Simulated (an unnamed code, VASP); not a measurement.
**Two plane-wave programs on MnS**

```xyz
2
Lattice="3.0146 0.0540 -0.0023 0.0540 3.0648 0.0030 -0.0023 0.0030 3.0390" Properties=species:S:1:pos:R:3 pbc="T T T"
Mn    1.5065    1.4225    1.5030
S     2.9915    0.1381    0.0176
```

Alike in both runs: task single point; functional PBEsol; k mesh 7 × 6 × 7; occupations methfessel-paxton of order 1, width 0.1 eV; collinear spin; Hubbard terms Mn d U = 2.9 eV, J = 0.9 eV.

|  | VASP | unnamed code |
| --- | --- | --- |
| version | VASP 6.6.1 | unnamed code |
| potentials or method | VASP PAW PBE potentials, release 64 (Mn_sv, S), cutoff 680 eV | plane waves, PAW |
| valence electrons in the cell | 21 | 21 |

The unnamed code gave:

```
pressure (GPa)                                                : 11.7
traceless stress, the component that is largest in VASP (GPa) : 0.69
rms of the force components (eV/Å)                            : 0.226
net moment per atom (μB)                                      : 2.10
size of the moment on the site where the two differ most (μB) : 3.89
```

Problem. What did VASP give for the same quantities?

Solution. Pressure (GPa): 8.3; traceless stress, the component that is largest in VASP (GPa): 0.83; rms of the force components (eV/Å): 0.196; net moment per atom (μB): 2.03; size of the moment on the site where the two differ most (μB): 3.80.

VASP's potentials were made for PBE, not for PBEsol. Site moments also hang on the region over which each program counts them. The programs project onto different local orbitals, so the same U acts differently, and such runs can settle in different states. Atom by atom the forces differ by 0.032 eV/Å (rms over components). The unnamed code's warnings: filled band counts differ across k points, stability check not made, stress scf threshold loose.
